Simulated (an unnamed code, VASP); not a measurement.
## BP in VASP and in the unnamed code

Contents of INCAR:

```
SYSTEM = BP
  PREC = Accurate
  ENCUT = 600
  EDIFF = 1E-7
  ISMEAR = 0
  SIGMA = 0.1
  LREAL = .False.
  LASPH = .True.
  NELM = 60
  ALGO = Normal
  ISIF = 3
  LWAVE = .False.
  LCHARG = .False.
  GGA = PE
  IBRION = 2
  NSW = 90
  EDIFFG = -0.04
```

The input KPOINTS:

```
Automatic mesh
0
Gamma
  6 6 6
  0 0 0
```

File POSCAR:

```
BP
1.0
    2.9704699200      0.0000000000      0.0000000000
    0.0000000000      2.9704699200      0.0000000000
    0.0000000000      0.0000000000      3.2973869900
B P
1 1
Direct
    0.0000000000      0.0000000000      0.0000000000
    0.5000000000      0.5000000000      0.5000000000
```

Input for the unnamed code:

```yaml
crystal:
  lattice:
    - [2.97046992, 0.0, 0.0]
    - [0.0, 2.97046992, 0.0]
    - [0.0, 0.0, 3.29738699]
  atoms:
    - { symbol: B, position: [0.0, 0.0, 0.0] }
    - { symbol: P, position: [0.5, 0.5, 0.5] }
basis:
  ecutwfc: 420
kpoints:
  mp_grid: { grid: [6, 6, 6] }
hamiltonian:
  xc: pbe
scf:
  occupations: { method: gaussian, width: 0.1 }
  lower_state_search: "off"
output:
  forces: true
  stress: true
  eigenvalues: true
relax:
  adjacent_minimum: "off"
  f_tol: 0.04
  max_steps: 70
  cell: { stress_tol: 0.4 }
```

Change from the starting cell: species swapped into the TaRu type (P4/mmm, No. 123).

Alike in both runs: task relaxation of cell and atoms; functional PBE; k mesh 6 × 6 × 6; occupations gaussian, width 0.1 eV; no spin polarisation.

```csv
,VASP,unnamed code
version,VASP 6.6.1,unnamed code
potentials or method,"VASP PAW PBE potentials, release 64 (B, P), cutoff 600 eV","scalar-relativistic, plane waves, PAW"
valence electrons in the cell,8,8
```

|  | VASP | unnamed code | unnamed code less VASP |
| --- | --- | --- | --- |
| gap on the k mesh at the Fermi level, each at its own relaxed structure (eV) | none | none | - |
| relaxed volume (Å³/atom) | 10.03 | 10.02 | -0.007 |
| relaxed cell length with the largest relative difference (Å) | 2.634 | 2.632 | -0.0016 |

A gap of «none» marks a metal or a gap that the smearing closes.

Noted on VASP's run: the volume moved by over 15 %; too few bands were computed for a metal, which touches its energy and stress.

Run times:

- unnamed code: 13 s of wall time on 1 thread of an Intel Xeon Platinum 8259CL (Skylake/Cascade Lake), started by `dft run input.yaml --threads 1 --pin off --max-ram 2048MiB --backend cpu --events-out ev --progress --plain --runs-dir out`.

Each run was timed once on a host shared with other jobs, which can slow it. The unnamed code's time covers its whole relaxation, of 10 steps. The unnamed code was a development build. These times show the scale of the cost.
